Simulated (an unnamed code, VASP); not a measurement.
**One calculation of TeO, two programs**

```xyz
4
Lattice="2.9992 -2.1401 0.2678 2.9992 2.1401 0.2678 -0.5103 0.0000 5.5424" Properties=species:S:1:pos:R:3 pbc="T T T"
Te    1.4996    1.0700    0.1339
Te    1.2445   -1.0700    2.9051
O     2.8716   -0.0023    1.6534
O     2.6165    0.0023    4.4246
```

Alike in both runs: functional PBE; k mesh 6 × 6 × 4; occupations gaussian, width 0.1 eV; no spin polarisation.

The unnamed code relaxed the structure, and its values are those at the end. VASP's run is a single point on that final structure, the one shown.

|  | VASP | unnamed code |
| --- | --- | --- |
| version | VASP 6.6.1 | unnamed code |
| potentials or method | VASP PAW PBE potentials, release 64 (Te, O), cutoff 600 eV | scalar-relativistic, plane waves, PAW |
| valence electrons in the cell | 24 | 44 |

```csv
,VASP,unnamed code,unnamed code less VASP
gap on the k mesh at the Fermi level (eV),none,none,-
pressure (GPa),-0.7,-0.1,+0.60
```

A gap of «none» marks a metal or a gap that the smearing closes. The functional is the same, so the differences come from potentials, cutoffs and numerics. VASP's potentials hold 24 valence electrons a cell and the unnamed code's 44, so a difference there can come from the potentials and not from the codes.

Spin-orbit coupling is off throughout.

Time and hardware:

- unnamed code: 39 s of wall time on 1 thread of an Arm Neoverse V1, started by `dft run input.yaml --threads 1 --pin off --max-ram 2560MiB --backend cpu --events-out ev --progress --plain --runs-dir out`.

Each time is that of a single run on a shared host, so it is rough. The unnamed code's time covers its whole relaxation, of 6 steps. The unnamed code was a development build.
